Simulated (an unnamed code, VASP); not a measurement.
**Al3H2 in VASP and in the unnamed code**

The input INCAR:

```
PREC     = Accurate       # precision mode
ENCUT    = 600            # plane-wave cutoff, eV
EDIFF    = 1E-6           # SCF threshold, eV
ISMEAR   = 0              # smearing method
SIGMA    = 0.2            # smearing width, eV
LREAL    = F              # projectors in reciprocal space
LASPH    = T              # aspherical terms in the spheres
NELM     = 100            # most SCF steps
ALGO     = Normal         # electronic algorithm
ISIF     = 3              # what is computed and relaxed
LWAVE    = F              # write WAVECAR
LCHARG   = F              # write CHGCAR
GGA      = PE             # functional
IBRION   = 2              # ionic algorithm
NSW      = 36             # ionic steps
EDIFFG   = -0.08          # ionic threshold
```

The input KPOINTS:

```
Automatic mesh
0
Gamma
  6 6 2
```

Contents of POSCAR:

```
Al3H2
1.0
    2.8600000000      0.0000000000      0.0000000000
   -1.4300000000      2.4768326500      0.0000000000
    0.0000000000      0.0000000000      8.4000000000
Al H
3 2
Direct
    0.6666666700      0.3333333300      0.7250000000
    0.3333333300      0.6666666700      0.2750000000
    0.0000000000      0.0000000000      0.0000000000
    0.0000000000      0.0000000000      0.4550000000
    0.0000000000      0.0000000000      0.5450000000
```

Input for the unnamed code:

```yaml
crystal:
  lattice:
    - [2.86, 0.0, 0.0]
    - [-1.43, 2.47683265, 0.0]
    - [0.0, 0.0, 8.4]
  atoms:
    - { symbol: Al, position: [0.66666667, 0.33333333, 0.725] }
    - { symbol: Al, position: [0.33333333, 0.66666667, 0.275] }
    - { symbol: Al, position: [0.0, 0.0, 0.0] }
    - { symbol: H, position: [0.0, 0.0, 0.455] }
    - { symbol: H, position: [0.0, 0.0, 0.545] }
basis:
  ecutwfc: 420
kpoints:
  mp_grid: { grid: [6, 6, 2] }
hamiltonian:
  xc: pbe
scf:
  occupations: { method: gaussian, width: 0.2 }
  lower_state_search: "off"
output:
  forces: true
  stress: true
  eigenvalues: true
relax:
  adjacent_minimum: "off"
  f_tol: 0.08
  max_steps: 16
  cell: { stress_tol: 0.8 }
```

Alike in both runs: task relaxation of cell and atoms; functional PBE; k mesh 6 × 6 × 2; occupations gaussian, width 0.2 eV; no spin polarisation.

|  | VASP | unnamed code |
| --- | --- | --- |
| version | VASP 6.6.1 | unnamed code |
| potentials or method | VASP PAW PBE potentials, release 64 (Al, H), cutoff 600 eV | scalar-relativistic, plane waves, PAW |
| valence electrons in the cell | 11 | 11 |

The unnamed code gave:

| Item | Value |
| --- | --- |
| gap on the k mesh at the Fermi level, each at its own relaxed structure (eV) | none |
| relaxed volume (Å³/atom) | 15.76 |
| relaxed cell length with the largest relative difference (Å) | 11.592 |

Q: Estimate VASP's values.

A: gap on the k mesh at the Fermi level, each at its own relaxed structure (eV): none; relaxed volume (Å³/atom): 15.70; relaxed cell length with the largest relative difference (Å): 11.498.

A gap of «none» marks a metal or a gap that the smearing closes.

The k mesh is coarse, so the values compare programs but aren't converged. Noted on VASP's run: the volume moved by over 15 %.

How long it took:

- unnamed code: 9.5 s of wall time on 1 thread of an AMD EPYC 7R43 (Zen 3), started by `dft run input.yaml --threads 1 --pin off --max-ram 2560MiB --backend cpu --events-out ev --progress --plain --runs-dir out`.

Each run was timed once on a shared host, so it is rough. The unnamed code's time covers its whole relaxation, of 14 steps. The unnamed code was a development build.
